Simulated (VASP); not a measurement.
# BP in VASP: notebook

Runs on BP. Level: PBE. Tasks: single point.

Program: VASP 6.6.1. These are calculated values, not measurements. Logs are shortened: lines on timing, memory, paths and dates and some standing lists are left out, and cuts for length are marked.

## (1) The cell of the first run

The cell holds a slab with vacuum, 2 atoms: a = 3.159 Å, b = 3.159 Å, c = 28.000 Å, α = 90.00°, β = 90.00°, γ = 120.00°.

## (2) Single point, PBE

File INCAR:

```
SYSTEM = BP
PREC     = Accurate       ! precision mode
ENCUT    = 420            ! plane-wave cutoff, eV
EDIFF    = 1E-6           ! SCF threshold, eV
ISMEAR   = 0              ! smearing method
SIGMA    = 0.02           ! smearing width, eV
LREAL    = .FALSE.        ! projectors in reciprocal space
LASPH    = .TRUE.         ! aspherical terms in the spheres
NELM     = 120            ! most SCF steps
ALGO     = Normal         ! electronic algorithm
ISIF     = 2              ! what is computed and relaxed
LWAVE    = .FALSE.        ! write WAVECAR
LCHARG   = .FALSE.        ! write CHGCAR
LDIPOL   = .TRUE.       
IDIPOL   = 3            
DIPOL    = 0.5 0.5 0.500
GGA      = PE             ! functional
NBANDS   = 11             ! bands
GGA_COMPAT= .FALSE.      
NELMDL   = -8
```

File KPOINTS:

```
regular mesh
0
G
  12 12 1
  0 0 0
```

File POSCAR:

```
BP
1.0
    3.1590000000      0.0000000000      0.0000000000
   -1.5795000000      2.7357742506      0.0000000000
    0.0000000000      0.0000000000     28.0000000000
B P
1 1
Direct
    0.3333333333      0.6666666667      0.5153035714
    0.6666666667      0.3333333333      0.4846964286
```

Potentials or basis: VASP PAW PBE potentials, release 64 (B, P).

Launch:

```console
$ cat potpaw_PBE.64/B/POTCAR potpaw_PBE.64/P/POTCAR > POTCAR
$ mpirun -np 1 vasp_std > vasp.out
```

OUTCAR:

```text
SYSTEM = BP
   PREC = Accurate
   ENCUT = 420
   EDIFF = 1E-6
   ISMEAR = 0
   LREAL = .FALSE.
   LASPH = .TRUE.
   NELM = 120
   ISIF = 2
   GGA = PE
   NELMDL = -8

 ion  position               nearest neighbor table
   1  0.333  0.667  0.515-   2 2.02   2 2.02   2 2.02
   2  0.667  0.333  0.485-   1 2.02   1 2.02   1 2.02

  LATTYP: Found a hexagonal cell.
 ALAT       =     3.1590000000
 C/A-ratio  =     8.8635644191

  Lattice vectors:

 A1 = (   3.1590000000,   0.0000000000,   0.0000000000)
 A2 = (  -1.5795000000,   2.7357742506,   0.0000000000)
 A3 = (   0.0000000000,   0.0000000000,  28.0000000000)

Analysis of symmetry for initial positions (statically):
=====================================================================
 Subroutine PRICEL returns:
 Original cell was already a primitive cell.

 Routine SETGRP: Setting up the symmetry group for a
 hexagonal supercell.

 Subroutine GETGRP returns: Found  6 space group operations
 (whereof  6 operations were pure point group operations)
 out of a pool of 24 trial point group operations.

The static configuration has the point symmetry C_3v.

Analysis of symmetry for dynamics (positions and initial velocities):
=====================================================================
 Subroutine PRICEL returns:
 Original cell was already a primitive cell.

 Routine SETGRP: Setting up the symmetry group for a
 hexagonal supercell.

 Subroutine GETGRP returns: Found  6 space group operations
 (whereof  6 operations were pure point group operations)
 out of a pool of 24 trial point group operations.

The dynamic configuration has the point symmetry C_3v.

 Subroutine INISYM returns: Found  6 space group operations
 (whereof  6 operations are pure point group operations),
 and found     1 'primitive' translations

----------------------------------------------------------------------------------------

                                     Primitive cell

  volume of cell :     241.9847

  direct lattice vectors                    reciprocal lattice vectors
     3.159000000  0.000000000  0.000000000     0.316555872  0.182763618  0.000000000
    -1.579500000  2.735774251  0.000000000     0.000000000  0.365527236  0.000000000
     0.000000000  0.000000000 28.000000000     0.000000000  0.000000000  0.035714286

  length of vectors
     3.159000000  3.159000000 28.000000000     0.365527236  0.365527236  0.035714286

  position of ions in fractional coordinates (direct lattice)
     0.333333333  0.666666667  0.515303571
     0.666666667  0.333333333  0.484696429

  ion indices of the primitive-cell ions
   primitive index   ion index
                 1           1
                 2           2

----------------------------------------------------------------------------------------

 KPOINTS: regular mesh

Automatic generation of k-mesh.
 Grid dimensions read from file:
 generate k-points for:   12   12    1

 Generating k-lattice:

  Cartesian coordinates                     Fractional coordinates (reciprocal lattice)
     0.026379656  0.015230301  0.000000000     0.083333333  0.000000000  0.000000000
     0.000000000  0.030460603  0.000000000     0.000000000  0.083333333  0.000000000
     0.000000000  0.000000000  0.035714286     0.000000000  0.000000000  1.000000000

  Length of vectors
     0.030460603  0.030460603  0.035714286

  Shift w.r.t. Gamma in fractional coordinates (k-lattice)
     0.000000000  0.000000000  0.000000000

 Subroutine IBZKPT returns following result:
 ===========================================

 Found     19 irreducible k-points:

 Following reciprocal coordinates:
            Coordinates               Weight
  0.000000  0.000000  0.000000      1.000000
  0.083333  0.000000  0.000000      6.000000
  0.166667  0.000000  0.000000      6.000000
  0.250000  0.000000  0.000000      6.000000
  0.333333  0.000000  0.000000      6.000000
  0.416667  0.000000  0.000000      6.000000
[... 11 lines left out ...]
  0.333333  0.250000  0.000000     12.000000
  0.333333  0.333333  0.000000      2.000000
   k-points           NKPTS =     19   k-points in BZ     NKDIM =     19   number of bands    NBANDS=     11
   number of dos      NEDOS =    301   number of ions     NIONS =      2
   total plane-waves  NPLWV = 110592
   dimension x,y,z NGX =    24 NGY =   24 NGZ =  192
   dimension x,y,z NGXF=    48 NGYF=   48 NGZF=  384
   ions per type =               1   1
   NGX,Y,Z   is equivalent  to a cutoff of  12.63, 12.63, 11.40 a.u.
   NGXF,Y,Z  is equivalent  to a cutoff of  25.26, 25.26, 22.80 a.u.
 SYSTEM =  BP
   PREC   = accura    normal or accurate (medium, high low for compatibility)
   ISTART =      0    job   : 0-new  1-cont  2-samecut
   ICHARG =      2    charge: 1-file 2-atom 10-const
   ISPIN  =      1    spin polarized calculation?
   LNONCOLLINEAR =      F non collinear calculations
   LSORBIT =      F    spin-orbit coupling
   LASPH  =      T    aspherical Exc in radial PAW
   ENCUT  =  420.0 eV  30.87 Ry    5.56 a.u.   5.28  5.28 46.79*2*pi/ulx,y,z
   NELM   =    120;   NELMIN=  2; NELMDL= -8     # of ELM steps
   EDIFF  = 0.1E-05   stopping-criterion for ELM
   LREAL  =      F    real-space projection
   EDIFFG = 0.1E-04   stopping-criterion for IOM
   NSW    =      0    number of steps for IOM
   IBRION =     -1    ionic relax: 0-MD 1-quasi-New 2-CG
   NFREE  =      0    steps in history (QN), initial steepest desc. (CG)
   ISIF   =      2    stress and relaxation
   ISYM   =      2    0-nonsym 1-usesym 2-fastsym
   POTIM  = 0.5000    time-step for ionic-motion
   TEBEG  =    0.0;   TEEND  =   0.0 temperature during run
   PSTRESS=    0.0 pullay stress
   NELECT =       8.0000    total number of electrons
   NUPDOWN=      -1.0000    fix difference up-down
   EMIN   =  10.00;   EMAX   =-10.00  energy-range for DOS
   EFERMI =   0.00;   METHOD = LEGACY
   ISMEAR =     0;   SIGMA  =   0.02  broadening in eV -4-tet -1-fermi 0-gaus
   EFERMI_NEDOS =   21; number of points for ismear=-14 and -15
   IALGO  =     38    algorithm
   IMIX   =      4    mixing-type and parameters
     AMIX     =   0.40;   BMIX     =  1.00
     AMIX_MAG =   1.60;   BMIX_MAG =  1.00
  volume/ion in A,a.u.               =     120.99       816.50
  Fermi-wavevector in a.u.,A,eV,Ry     =   0.525423  0.992905  3.756147  0.276069
  Thomas-Fermi vector in A             =   1.545640
   LORBIT       =      0    0 simple, 1 ext, 2 COOP (PROOUT), +10 PAW based schemes
   GGA     = PE    functional components
   LHFCALC =     F    Hartree Fock is set to
   AEXX    =    0.0000 exact exchange contribution
   IVDW    =     0    specifies the selected vdW correction
   LEPSILON=     F    determine dielectric tensor
   LRPA    =     F    only Hartree local field effects (RPA)
 non-spin polarized calculation
 Gauss-broadening in eV      SIGMA  =   0.02
  energy-cutoff  :      420.00
  volume of cell :      241.98
 maximum number of plane-waves:      4760
 NGX is ok and might be reduce to    24
   NGX = 11   NGY = 11   NGZ = 93

 dipolmoment           0.000000      0.000000      0.014031 electrons x Angstroem

 number of electron       8.0000000 magnetization

 dipolmoment           0.000000      0.000000     -0.019035 electrons x Angstroem

 Free energy of the ion-electron system (eV)
  ---------------------------------------------------
  ext. energy  EPLUGINS =         0.00000000
  ---------------------------------------------------
  free energy    TOTEN  =       -10.62070008 eV

  energy without entropy =      -10.62048535  energy(sigma->0) =      -10.62059272

 E-fermi :  -2.9966     XC(G=0):  -1.6591

 val. band max:       -3.0027141365   @ k =   0.5000   0.0000   0.0000
 cond. band min:      -2.9457861509   @ k =   0.3333   0.3333   0.0000
 fundamental gap:      0.0569279857
 Fermi energy:        -2.9966233483

 k-point     1 :       0.0000    0.0000    0.0000
  band No.  band energies     occupation
      1     -16.3401      2.00000
      2      -8.0508      2.00000
      3      -2.8034      0.00000
      4      -2.8034      0.00000
      5      -2.3258      0.00000
      6       0.8041      0.00000
      7       1.0823      0.00000
      8       1.3971      0.00000
      9       1.6105      0.00000
     10       2.0611      0.00000
     11       2.0611      0.00000

 k-point     2 :       0.0833    0.0000    0.0000
  band No.  band energies     occupation
      1     -16.2250      2.00000
      2      -7.9429      2.00000
      3      -3.5215      2.00000
      4      -3.0519      1.99991
      5      -2.2359      0.00000
      6       0.9416      0.00000
      7       1.2168      0.00000
      8       1.4970      0.00000
      9       1.7475      0.00000
     10       1.8762      0.00000
     11       2.4538      0.00000

 k-point     3 :       0.1667    0.0000    0.0000
  band No.  band energies     occupation
      1     -15.8824      2.00000
      2      -7.6293      2.00000
      3      -5.0568      2.00000
      4      -3.6017      2.00000
      5      -2.0174      0.00000
      6       1.2531      0.00000
      7       1.3556      0.00000
      8       1.6485      0.00000
      9       1.9576      0.00000
     10       2.1654      0.00000
     11       2.8107      0.00000
[... 197 lines left out ...]
 k-point    18 :       0.3333    0.2500    0.0000
  band No.  band energies     occupation
      1     -12.7904      2.00000
      2     -10.1792      2.00000
      3      -7.7435      2.00000
      4      -4.6363      2.00000
      5      -2.7880      0.00000
      6       1.0176      0.00000
      7       3.6868      0.00000
      8       4.9143      0.00000
      9       5.6443      0.00000
     10       5.9900      0.00000
     11       6.2532      0.00000

 k-point    19 :       0.3333    0.3333    0.0000
  band No.  band energies     occupation
      1     -12.4784      2.00000
      2     -10.3067      2.00000
      3      -8.2113      2.00000
      4      -4.3380      2.00000
      5      -2.9458      0.00032
      6       0.7108      0.00000
      7       4.2821      0.00000
      8       5.1007      0.00000
      9       6.1621      0.00000
     10       7.0712      0.00000
     11       7.3584      0.00000

------------------------ aborting loop because EDIFF is reached ----------------------------------------

 vacuum level on the upper side and lower side of the slab       (xc-potential included)        -0.204         0.187

  FORCE on cell =-STRESS in cart. coord.  units (eV):
  Direction    XX          YY          ZZ          XY          YZ          ZX
  --------------------------------------------------------------------------------------
  -------------------------------------------------------------------------------------
  Total       -0.3560311     -0.3560311     -3.9886200      0.0000000     -0.0000000     -0.0000000
  in kB       -2.3572766     -2.3572766    -26.4085970      0.0000000     -0.0000000     -0.0000000
  external PRESSURE =     -10.3743834 kB  Pullay stress =       0.0000000 kB

 VOLUME and BASIS-vectors are now :
 -----------------------------------------------------------------------------
  energy-cutoff  :      420.00
  volume of cell :      241.98
      direct lattice vectors                 reciprocal lattice vectors
     3.159000000  0.000000000  0.000000000     0.316555872  0.182763618  0.000000000
    -1.579500000  2.735774251  0.000000000     0.000000000  0.365527236  0.000000000
     0.000000000  0.000000000 28.000000000     0.000000000  0.000000000  0.035714286

 POSITION                                       TOTAL-FORCE (eV/Angst)
 -----------------------------------------------------------------------------------
     -0.00000      1.82385     14.42850         0.000000      0.000000     -4.649820
      1.57950      0.91192     13.57150        -0.000000     -0.000000      4.649820
 -----------------------------------------------------------------------------------
    total drift:                                0.000000      0.000000      0.000207

  FREE ENERGIE OF THE ION-ELECTRON SYSTEM (eV)
  ---------------------------------------------------
  free  energy   TOTEN  =       -10.6207000811 eV

  energy  without entropy=      -10.6204853535  energy(sigma->0) =      -10.62059272

 vacuum level on the upper side and lower side of the slab         0.912         1.312
```

Run time: 35 s. Hardware: 1 thread of Intel Xeon 6975P-C (Granite Rapids), shared host; peak memory 0.31 GiB.

What came out:

```yaml
Free_energy: -10.6207 eV
Largest_force: 4.650 eV/Å
Band_gap_on_the_k_mesh: zero (bands 4 and 5 overlap by 0.20 eV)
```

Forces on the atoms (eV/Å):
```
B    0.000  0.000 -4.650
P    0.000  0.000  4.650
```

## (3) Single point, PBE

File INCAR:

```
SYSTEM = BP
ALGO = Normal
DIPOL = 0.5 0.5 0.500
EDIFF = 1E-6
ENCUT = 420
GGA = PE
GGA_COMPAT = .False.
IDIPOL = 3
ISIF = 2
ISMEAR = 0
LASPH = .True.
LCHARG = .False.
LDIPOL = .True.
LREAL = .False.
LWAVE = .False.
NBANDS = 11
NELM = 120
NELMDL = -8
PREC = Accurate
SIGMA = 0.02
```

File KPOINTS:

```
k-points
0
Gamma
  12 12 1
  0 0 0
```

File POSCAR:

```
BP
1.0
    3.1590000000      0.0000000000      0.0000000000
   -1.5795000000      2.7357742506      0.0000000000
    0.0000000000      0.0000000000     28.0000000000
B P
1 1
Direct
    0.3333333333      0.6666666667      0.5025535714
    0.6666666667      0.3333333333      0.4974464286
```

Potentials or basis: VASP PAW PBE potentials, release 64 (B, P).

Launch:

```console
$ cat potpaw_PBE.64/B/POTCAR potpaw_PBE.64/P/POTCAR > POTCAR
$ mpirun -np 1 vasp_std > vasp.out
```

Run time: 33 s. Hardware: 1 thread of Intel Xeon 6975P-C (Granite Rapids), shared host; peak memory 0.32 GiB.

It converged, with:

```yaml
Free_energy: -12.1170 eV
Largest_force: 0.343 eV/Å
Band_gap_on_the_k_mesh: 0.90 eV
```

Forces on the atoms (eV/Å):
```
B    0.000  0.000 -0.343
P    0.000  0.000  0.343
```

Levels at points of the mesh, in eV from the valence-band top:
| k point | band 1 | band 2 | band 3 | band 4 | band 5 | band 6 | band 7 | band 8 | band 9 |
| --- | --- | --- | --- | --- | --- | --- | --- | --- | --- |
| (0.00, 0.00, 0.00) | -13.88 | -4.31 | -1.50 | -1.50 | 3.61 | 4.83 | 4.88 | 4.88 | 5.10 |
| (0.50, 0.00, 0.00) | -10.93 | -8.42 | -3.58 | -1.09 | 1.43 | 3.08 | 7.96 | 8.79 | 9.54 |

## (4) Single point, PBE

File INCAR:

```
ALGO     = Normal         # electronic algorithm
DIPOL    = 0.5 0.5 0.500
EDIFF    = 1E-6           # SCF threshold, eV
ENCUT    = 420            # plane-wave cutoff, eV
GGA      = PE             # functional
GGA_COMPAT= F            
IDIPOL   = 3            
ISIF     = 2              # what is computed and relaxed
ISMEAR   = 0              # smearing method
LASPH    = T              # aspherical terms in the spheres
LCHARG   = F              # write CHGCAR
LDIPOL   = T            
LREAL    = F              # projectors in reciprocal space
LWAVE    = F              # write WAVECAR
NBANDS   = 11             # bands
NELM     = 120            # most SCF steps
NELMDL   = -8           
PREC     = Accurate       # precision mode
SIGMA    = 0.02           # smearing width, eV
```

File KPOINTS:

```
k-points
0
Gamma
  12 12 1
```

File POSCAR:

```
BP
1.0
    3.1590000000      0.0000000000      0.0000000000
   -1.5795000000      2.7357742506      0.0000000000
    0.0000000000      0.0000000000     28.0000000000
B P
1 1
Direct
    0.3333333333      0.6666666667      0.5076607143
    0.6666666667      0.3333333333      0.4923392857
```

Launch:

```console
$ cat potpaw_PBE.64/B/POTCAR potpaw_PBE.64/P/POTCAR > POTCAR
$ mpirun -np 1 vasp_std > vasp.out
```

It took 32 s on 1 thread of Intel Xeon 6975P-C (Granite Rapids), shared host; peak memory 0.32 GiB.

The run converged. Its results:

- Free energy: -11.8846 eV
- Largest force: 1.415 eV/Å
- Band gap on the k mesh: 1.18 eV

Forces on the atoms (eV/Å):
```
B    0.000  0.000 -1.415
P    0.000  0.000  1.415
```

Levels at points of the mesh, in eV from the valence-band top:
```
           k point  band 2  band 3  band 4  band 5  band 6  band 7
(0.00, 0.00, 0.00)   -4.01   -0.64   -0.64    3.15    5.02    5.27
(0.50, 0.00, 0.00)   -7.86   -2.77   -0.91    1.45    3.59    7.93
```

[end of part 1 of 2]

The gap in the log of VASP goes by the Fermi energy; the results here count the filled bands.